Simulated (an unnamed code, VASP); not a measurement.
## Two plane-wave programs on TlZn6

The input INCAR:

```
SYSTEM = TlZn6
  PREC = Accurate
  ENCUT = 500
  EDIFF = 1E-6
  ISMEAR = 0
  SIGMA = 0.1
  LREAL = .False.
  LASPH = .True.
  NELM = 120
  ALGO = Normal
  ISIF = 2
  LWAVE = .False.
  LCHARG = .False.
  GGA = PE
  NBANDS = 52
  GGA_COMPAT = .False.
```

The input KPOINTS:

```
Automatic mesh
0
Gamma
  6 6 6
  0 0 0
```

POSCAR

```
TlZn6
1.0
    6.0404079124      0.0000000000      0.0000000000
    0.0000000000      6.0404079124      0.0000000000
    0.0000000000      0.0000000000      6.0404079124
Zn Tl
6 1
Direct
    0.1950607409      0.5000000000      0.5000000000
    0.5000000000      0.1950607409      0.5000000000
    0.8049392591      0.5000000000      0.5000000000
    0.5000000000      0.8049392591      0.5000000000
    0.5000000000      0.5000000000      0.1950607409
    0.5000000000      0.5000000000      0.8049392591
    0.0000000000      0.0000000000      0.0000000000
```

Input for the unnamed code:

```yaml
crystal:
  lattice:
    - [6.0404079124, 0.0, 0.0]
    - [0.0, 6.0404079124, 0.0]
    - [0.0, 0.0, 6.0404079124]
  atoms:
    - { symbol: Zn, position: [0.1950607409, 0.5, 0.5] }
    - { symbol: Zn, position: [0.5, 0.1950607409, 0.5] }
    - { symbol: Zn, position: [0.8049392591, 0.5, 0.5] }
    - { symbol: Zn, position: [0.5, 0.8049392591, 0.5] }
    - { symbol: Zn, position: [0.5, 0.5, 0.1950607409] }
    - { symbol: Zn, position: [0.5, 0.5, 0.8049392591] }
    - { symbol: Tl, position: [0.0, 0.0, 0.0] }
basis:
  ecutwfc: 420
kpoints:
  mp_grid: { grid: [6, 6, 6] }
hamiltonian:
  xc: pbe
scf:
  occupations: { method: gaussian, width: 0.1 }
  initial_density: { chi_scale: 0.1 }
output:
  forces: true
  eigenvalues: true
  stress: true
```

Alike in both runs: task single point; functional PBE; k mesh 6 × 6 × 6; occupations gaussian, width 0.1 eV; no spin polarisation.

```csv
,VASP,unnamed code
version,VASP 6.6.1,unnamed code
potentials or method,"VASP PAW PBE potentials, release 64 (Zn, Tl_d), cutoff 500 eV","scalar-relativistic, plane waves, PAW"
valence electrons in the cell,85,85
```

```csv
,VASP,unnamed code,unnamed code less VASP
gap on the k mesh at the Fermi level (eV),none,none,-
pressure (GPa),0.1,0.0,-0.12
rms of the force components (eV/Å),0.005,0.004,-0.0005
```

Atom by atom the forces differ by 0.000 eV/Å (rms over components). A gap of «none» marks a metal or a gap that the smearing closes.

Neither program's run includes spin-orbit coupling.

Time and hardware:

- unnamed code: 8.7 s of wall time on 1 thread of an Intel Xeon 6975P-C (Granite Rapids), started by `dft run input.yaml --threads 1 --pin off --max-ram 2048MiB --backend cpu --events-out ev --progress --plain --runs-dir out`.

Each time is that of a single run on a host shared with other jobs, which can slow it. A run may also have computed things that aren't shown. The unnamed code was a development build. These times show the scale of the cost.
